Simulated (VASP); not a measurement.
A run of VASP 6.6.1 is set up as follows.

INCAR

```
SYSTEM = PaB
PREC     = Accurate       ! precision mode
ENCUT    = 520            ! plane-wave cutoff, eV
EDIFF    = 1E-6           ! SCF threshold, eV
ISMEAR   = 0              ! smearing method
SIGMA    = 0.05           ! smearing width, eV
LREAL    = .False.        ! projectors in reciprocal space
LASPH    = .True.         ! aspherical terms in the spheres
NELM     = 150            ! most SCF steps
ALGO     = Normal         ! electronic algorithm
ISIF     = 2              ! what is computed and relaxed
LWAVE    = .False.        ! write WAVECAR
LCHARG   = .True.         ! write CHGCAR
ISPIN    = 2              ! spin polarisation
MAGMOM   = 0.05 0         ! initial moments
LORBIT   = 11             ! projections on sites
LMAXMIX  = 6              ! l up to which the mixer works
GGA      = PS             ! functional
LELF     = .True.         ! ELF
LVHAR    = .True.       
NBANDS   = 19             ! bands
```

KPOINTS

```
regular mesh
0
Gamma
  10 10 10
  0 0 0
```

Contents of POSCAR:

```
PaB
1.0
    0.0000000000      2.5888838435      2.5888838435
    2.5888838435      0.0000000000      2.5888838435
    2.5888838435      2.5888838435      0.0000000000
Pa B
1 1
Direct
    0.5000000000      0.5000000000      0.5000000000
    0.0000000000      0.0000000000      0.0000000000
```

Potentials or basis: VASP PAW PBE potentials, release 64 (Pa, B).

The run is started by

```console
$ cat potpaw_PBE.64/Pa/POTCAR potpaw_PBE.64/B/POTCAR > POTCAR
$ mpirun -np 1 vasp_std > vasp.out
```

Problem. Predict the band gap on the k mesh.

Solution. Zero (filled and empty bands overlap).

Problem. Estimate the net moment.

Solution. 0.00 μB per cell.

Caveat: spin-orbit coupling is left out, which moves the levels of the heavy elements.

Timing: the PBEsol single point behind this (2 atoms in its input) took 82 s on one MPI rank of Intel Xeon Platinum 8259CL (Skylake/Cascade Lake). The host was shared with other jobs.
